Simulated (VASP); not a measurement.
# VO2 (P4_2/mnm) in VASP: settings compared, part 2 of 2

VASP 6.6.1. Earlier steps stand in the parts before.

## Step 4: Single point, BLYP, collinear spin, ferromagnetic start

INCAR reads:

```
SYSTEM = VO2
PREC     = Accurate       ! precision mode
ENCUT    = 600            ! plane-wave cutoff, eV
EDIFF    = 1E-6           ! SCF threshold, eV
ISMEAR   = -1             ! smearing method
SIGMA    = 0.05           ! smearing width, eV
LREAL    = .FALSE.        ! projectors in reciprocal space
LASPH    = .TRUE.         ! aspherical terms in the spheres
NELM     = 200            ! most SCF steps
ALGO     = Normal         ! electronic algorithm
ISIF     = 2              ! what is computed and relaxed
LWAVE    = .FALSE.        ! write WAVECAR
LCHARG   = .FALSE.        ! write CHGCAR
ISPIN    = 2              ! spin polarisation
MAGMOM   = 2 2 0 0 0 0    ! initial moments
LORBIT   = 11             ! projections on sites
LMAXMIX  = 4              ! l up to which the mixer works
GGA      = B5             ! functional
ALDAX    = 1.0          
AGGAX    = 1.0          
AGGAC    = 1.0          
ALDAC    = 0.0          
NBANDS   = 38             ! bands
GGA_COMPAT= .FALSE.
```

KPOINTS reads:

```
regular mesh
0
G
  6 6 9
  0 0 0
```

POSCAR reads:

```
VO2
1.0
    4.5072020454      0.0000000000      0.0000000000
    0.0000000000      4.5072020454      0.0000000000
    0.0000000000      0.0000000000      3.0444500000
V O
2 4
Direct
    0.5000000000      0.5000000000      0.5000000000
    0.0000000000      0.0000000000      0.0000000000
    0.2003580000      0.7996420000      0.5000000000
    0.7996420000      0.2003580000      0.5000000000
    0.7003580000      0.7003580000      0.0000000000
    0.2996420000      0.2996420000      0.0000000000
```

Potentials or basis: VASP PAW PBE potentials, release 64 (V_sv, O).

On the command line:

```bash
$ cat potpaw_PBE.64/V_sv/POTCAR potpaw_PBE.64/O/POTCAR > POTCAR
$ mpirun -np 1 vasp_std > vasp.out
```

OUTCAR:

```text
SYSTEM = VO2
   PREC = Accurate
   ENCUT = 600
   EDIFF = 1E-6
   ISMEAR = -1
   LREAL = .FALSE.
   LASPH = .TRUE.
   NELM = 200
   ISIF = 2
   ISPIN = 2
   LORBIT = 11
   GGA = B5

 ion  position               nearest neighbor table
   1  0.500  0.500  0.500-   3 1.91   4 1.91   5 1.99   6 1.99   5 1.99   6 1.99
   2  0.000  0.000  0.000-   5 1.91   6 1.91   3 1.99   4 1.99   3 1.99   4 1.99
   3  0.200  0.800  0.500-   1 1.91   2 1.99   2 1.99
   4  0.800  0.200  0.500-   1 1.91   2 1.99   2 1.99
   5  0.700  0.700  0.000-   2 1.91   1 1.99   1 1.99
   6  0.300  0.300  0.000-   2 1.91   1 1.99   1 1.99

  LATTYP: Found a simple tetragonal cell.
 ALAT       =     4.5072020454
 C/A-ratio  =     0.6754633960

  Lattice vectors:

 A1 = (   4.5072020454,   0.0000000000,   0.0000000000)
 A2 = (   0.0000000000,   4.5072020454,   0.0000000000)
 A3 = (   0.0000000000,   0.0000000000,   3.0444500000)

Analysis of symmetry for initial positions (statically):
=====================================================================
 Subroutine PRICEL returns:
 Original cell was already a primitive cell.

 Routine SETGRP: Setting up the symmetry group for a
 simple tetragonal supercell.

 Subroutine GETGRP returns: Found 16 space group operations
 (whereof  8 operations were pure point group operations)
 out of a pool of 16 trial point group operations.

The static configuration has the point symmetry D_2h.
 The point group associated with its full space group is D_4h.

Analysis of symmetry for dynamics (positions and initial velocities):
=====================================================================
 Subroutine PRICEL returns:
 Original cell was already a primitive cell.

 Routine SETGRP: Setting up the symmetry group for a
 simple tetragonal supercell.

 Subroutine GETGRP returns: Found 16 space group operations
 (whereof  8 operations were pure point group operations)
 out of a pool of 16 trial point group operations.

The dynamic configuration has the point symmetry D_2h.
 The point group associated with its full space group is D_4h.

Analysis of structural, dynamic, and magnetic symmetry:
=====================================================================
 Subroutine PRICEL returns:
 Original cell was already a primitive cell.

 Routine SETGRP: Setting up the symmetry group for a
 simple tetragonal supercell.

 Subroutine GETGRP returns: Found 16 space group operations
 (whereof  8 operations were pure point group operations)
 out of a pool of 16 trial point group operations.

The overall configuration has the point symmetry D_2h.
 The point group associated with its full space group is D_4h.

 Subroutine INISYM returns: Found 16 space group operations
 (whereof  8 operations are pure point group operations),
 and found     1 'primitive' translations

----------------------------------------------------------------------------------------

                                     Primitive cell

  volume of cell :      61.8476

  direct lattice vectors                    reciprocal lattice vectors
     4.507202045  0.000000000  0.000000000     0.221867134  0.000000000  0.000000000
     0.000000000  4.507202045  0.000000000     0.000000000  0.221867134  0.000000000
     0.000000000  0.000000000  3.044450000     0.000000000  0.000000000  0.328466554

[... 96 lines left out ...]
   NFREE  =      0    steps in history (QN), initial steepest desc. (CG)
   ISIF   =      2    stress and relaxation
   ISYM   =      2    0-nonsym 1-usesym 2-fastsym
   POTIM  = 0.5000    time-step for ionic-motion
   TEBEG  =    0.0;   TEEND  =   0.0 temperature during run
   PSTRESS=    0.0 pullay stress
   NELECT =      50.0000    total number of electrons
   NUPDOWN=      -1.0000    fix difference up-down
   EMIN   =  10.00;   EMAX   =-10.00  energy-range for DOS
   EFERMI =   0.00;   METHOD = LEGACY
   ISMEAR =    -1;   SIGMA  =   0.05  broadening in eV -4-tet -1-fermi 0-gaus
   EFERMI_NEDOS =   21; number of points for ismear=-14 and -15
   IALGO  =     38    algorithm
   IMIX   =      4    mixing-type and parameters
     AMIX     =   0.40;   BMIX     =  1.00
     AMIX_MAG =   1.60;   BMIX_MAG =  1.00
  volume/ion in A,a.u.               =      10.31        69.56
  Fermi-wavevector in a.u.,A,eV,Ry     =   1.525073  2.881969 31.645064  2.325847
  Thomas-Fermi vector in A             =   2.633293
   LORBIT       =     11    0 simple, 1 ext, 2 COOP (PROOUT), +10 PAW based schemes
   GGA     = B5    functional components
   LHFCALC =     F    Hartree Fock is set to
   AEXX    =    0.0000 exact exchange contribution
   IVDW    =     0    specifies the selected vdW correction
   LEPSILON=     F    determine dielectric tensor
   LRPA    =     F    only Hartree local field effects (RPA)
 spin polarized calculation
  energy-cutoff  :      600.00
  volume of cell :       61.85
 maximum number of plane-waves:      2092
   NGX = 19   NGY = 19   NGZ = 13

 number of electron      49.9999994 magnetization       1.9998377

 Free energy of the ion-electron system (eV)
  ---------------------------------------------------
  ext. energy  EPLUGINS =         0.00000000
  ---------------------------------------------------
  free energy    TOTEN  =       -49.41346004 eV

  energy without entropy =      -49.36636290  energy(sigma->0) =      -49.38991147

 E-fermi :   5.9157     XC(G=0): -11.0691

 val. band max:        5.9145748278   @ k =   0.1667   0.1667   0.4444
 cond. band min:       5.9173091338   @ k =   0.5000   0.3333   0.4444
 fundamental gap:      0.0027343060
 Fermi energy:         5.9157471562

 spin component 1

 k-point     1 :       0.0000    0.0000    0.0000
  band No.  band energies     occupation
      1     -59.8388      1.00000
      2     -59.8303      1.00000
      3     -33.8135      1.00000
      4     -33.8135      1.00000
      5     -33.7643      1.00000
      6     -33.7438      1.00000
[... 949 lines left out ...]
     36      16.0977      0.00000
     37      19.1971      0.00000

 [... further k-points ...]

 spin component 2

 k-point     1 :       0.0000    0.0000    0.0000
  band No.  band energies     occupation
      1     -58.7042      1.00000
      2     -58.6949      1.00000
      3     -32.8172      1.00000
      4     -32.8172      1.00000
      5     -32.6211      1.00000
      6     -32.5985      1.00000
[... 949 lines left out ...]
     36      16.1691      0.00000
     37      19.4383      0.00000

 [... further k-points ...]

 [bands above 37 left out]

------------------------ aborting loop because EDIFF is reached ----------------------------------------

  FORCE on cell =-STRESS in cart. coord.  units (eV):
  Direction    XX          YY          ZZ          XY          YZ          ZX
  --------------------------------------------------------------------------------------
  -------------------------------------------------------------------------------------
  Total        1.3181723      1.3181723     -4.9938920     -0.0000000      0.0000000      0.0000000
  in kB       34.1475744     34.1475744   -129.3679907     -0.0000000      0.0000000      0.0000000
  external PRESSURE =     -20.3576140 kB  Pullay stress =       0.0000000 kB

 VOLUME and BASIS-vectors are now :
 -----------------------------------------------------------------------------
  energy-cutoff  :      600.00
  volume of cell :       61.85
      direct lattice vectors                 reciprocal lattice vectors
     4.507202045  0.000000000  0.000000000     0.221867134  0.000000000  0.000000000
     0.000000000  4.507202045  0.000000000     0.000000000  0.221867134  0.000000000
     0.000000000  0.000000000  3.044450000     0.000000000  0.000000000  0.328466554

 POSITION                                       TOTAL-FORCE (eV/Angst)
 -----------------------------------------------------------------------------------
      2.25360      2.25360      1.52222        -0.000000      0.000000      0.000000
      0.00000      0.00000      0.00000        -0.000000      0.000000      0.000000
      0.90305      3.60415      1.52222        -0.152154      0.152154      0.000000
      3.60415      0.90305      1.52222         0.152154     -0.152154      0.000000
      3.15666      3.15666      0.00000        -0.152154     -0.152154      0.000000
      1.35055      1.35055      0.00000         0.152154      0.152154      0.000000
 -----------------------------------------------------------------------------------
    total drift:                                0.000000      0.000000      0.000000

  FREE ENERGIE OF THE ION-ELECTRON SYSTEM (eV)
  ---------------------------------------------------
  free  energy   TOTEN  =       -49.4134600436 eV

  energy  without entropy=      -49.3663629032  energy(sigma->0) =      -49.38991147

 total charge

# of ion       s       p       d       tot
------------------------------------------
    1        2.262   6.293   2.838  11.393
    2        2.262   6.293   2.838  11.393
    3        1.561   3.469   0.000   5.030
    4        1.561   3.469   0.000   5.030
    5        1.561   3.469   0.000   5.030
    6        1.561   3.469   0.000   5.030
--------------------------------------------------
tot         10.768  26.463   5.676  42.907

 magnetization (x)

# of ion       s       p       d       tot
------------------------------------------
    1        0.013   0.009   1.047   1.069
    2        0.013   0.009   1.047   1.069
    3       -0.001  -0.057   0.000  -0.059
    4       -0.001  -0.057   0.000  -0.059
    5       -0.001  -0.057   0.000  -0.059
    6       -0.001  -0.057   0.000  -0.059
--------------------------------------------------
tot          0.020  -0.210   2.094   1.904
```

Run time: 6.2 min. Hardware: 1 thread of Oxide Virtual Turin-like, shared host; peak memory 0.3 GiB.

Results:

- Free energy: -49.4135 eV
- Pressure: -2.0 GPa
- Largest force: 0.215 eV/Å
- Band gap on the k mesh: zero (filled and empty bands overlap)
- Net moment: 2.00 μB per cell
- Site moments: V +1.07; O -0.06 μB
- Valence electrons inside the program's atomic spheres: V 11.39; O 5.03

Forces on the atoms (eV/Å):
```
V    0.000  0.000  0.000
V    0.000  0.000  0.000
O   -0.152  0.152  0.000
O    0.152 -0.152  0.000
O   -0.152 -0.152  0.000
O    0.152  0.152  0.000
```

Levels at points of the mesh, in eV from the Fermi level:
Spin up:
```csv
k point,band 23,band 24,band 25,band 26,band 27,band 28,band 29,band 30
"(0.00, 0.00, 0.00)",-1.54,-1.04,-0.77,-0.47,-0.30,-0.30,-0.30,1.86
"(0.50, 0.00, 0.00)",-1.78,-1.78,-0.14,-0.14,0.40,0.40,0.94,0.94
"(0.50, 0.50, 0.00)",-2.35,-2.35,-0.71,-0.71,-0.27,-0.27,1.33,1.33
```
Spin down:
```tsv
k point	band 21	band 22	band 23	band 24	band 25	band 26	band 27	band 28
(0.00, 0.00, 0.00)	-2.04	-1.66	-1.66	-1.20	0.59	0.72	0.74	0.81
(0.50, 0.00, 0.00)	-3.18	-3.18	-1.92	-1.92	1.14	1.14	1.44	1.44
(0.50, 0.50, 0.00)	-2.80	-2.80	-2.41	-2.41	0.58	0.58	0.83	0.83
```

Caveat: the stress differs along the axes, from -13 to 3 GPa; the PAW data sets were made with another functional, which shifts forces and pressure a little; semilocal functionals often make such compounds metallic where correlation or magnetic order opens a gap, which also shifts bond lengths. With open d or f shells a metallic result of BLYP can be an artefact of self-interaction; +U or a hybrid may open a gap.

## Step 5: Overview

| task | level | potentials or basis | cell | gap on the mesh (eV) | pressure (GPa) | moment (μB) | largest force (eV/Å) |
| --- | --- | --- | --- | --- | --- | --- | --- |
| relaxation of cell and atoms | PBE | VASP PAW PBE potentials, release 64 (V_sv, O) | relaxed from a = 4.507, b = 4.507, c = 3.044 Å, 6 atoms | none | 0.0 | 2.00 | - |
| single point | LDA | VASP PAW LDA potentials, release 64 (V_sv, O) | a = 4.477, b = 4.477, c = 3.024 Å, 6 atoms | none | -18.3 | 2.00 | 0.32 |
| single point | BLYP | VASP PAW PBE potentials, release 64 (V_sv, O) | a = 4.507, b = 4.507, c = 3.044 Å, 6 atoms | none | -2.0 | 2.00 | 0.22 |

Alike in all rows: spin collinear, ferromagnetic start; k mesh 6 × 6 × 9; cutoff (eV) 600; smearing fermi-dirac 0.05 eV.

Caveats: semilocal functionals often make such compounds metallic where correlation or magnetic order opens a gap, which also shifts bond lengths; the stress differs along the axes, from -32 to -11 GPa (at least some runs); the stress differs along the axes, from -13 to 3 GPa (at least some runs); the PAW data sets were made with another functional, which shifts forces and pressure a little (at least some runs).

Total energies depend on the potentials used, so only differences within one code and one set of settings carry meaning.

The gap in the log of VASP goes by the Fermi energy; the results here count the filled bands.